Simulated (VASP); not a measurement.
Write the native input for VASP 6.6.1 that does the following.

```
Task                   : single point
Functional             : PBE
Potentials or basis    : VASP PAW PBE potentials, release 64 (Ga_d, P, In_d)
Cutoff                 : 500 eV
k mesh                 : 4 × 4 × 4
Occupations            : gaussian, width 0.001 eV
Spin                   : no spin polarisation
Dipole correction      : no
Further INCAR settings : ALGO = Normal; EDIFF = 1e-06; NBANDS = 26
```

The structure of InGaP2 lies in POSCAR:

```
InGaP2
1.0
    4.0043302189      0.0000000000      0.0000000000
    0.0000000000      4.0043302189      0.0000000000
    0.0000000000      0.0000000000      5.7125965203
Ga P In
1 2 1
Direct
    0.0000000000      0.0000000000      0.0000000000
    0.0000000000      0.5000000000      0.2286480184
    0.5000000000      0.0000000000      0.7713519816
    0.5000000000      0.5000000000      0.5000000000
```

These files were run (other wordings do the same):

INCAR

```
PREC = Accurate ; ENCUT = 500
EDIFF = 1E-6 ; ISMEAR = 0
SIGMA = 0.001 ; LREAL = False
LASPH = True ; NELM = 120
ALGO = Normal ; ISIF = 2
LWAVE = False ; LCHARG = False
GGA = PE ; NBANDS = 26
GGA_COMPAT = False
```

KPOINTS

```
regular mesh
0
Gamma
  4 4 4
```

Potentials or basis: VASP PAW PBE potentials, release 64 (Ga_d, P, In_d).

Run with:

```sh
$ cat potpaw_PBE.64/Ga_d/POTCAR potpaw_PBE.64/P/POTCAR potpaw_PBE.64/In_d/POTCAR > POTCAR
$ mpirun -np 1 vasp_std > vasp.out
```

It gave:

```
Pressure               : 2.0 GPa
Largest force          : 0.005 eV/Å
Band gap on the k mesh : 0.91 eV
```

Caveat: spin-orbit coupling is left out, which moves the levels of the heavy elements.

Run time: 61 s on 1 thread of Intel(R) Xeon(R) Processor (Emerald Rapids) (shared host), peak memory 0.2 GiB.
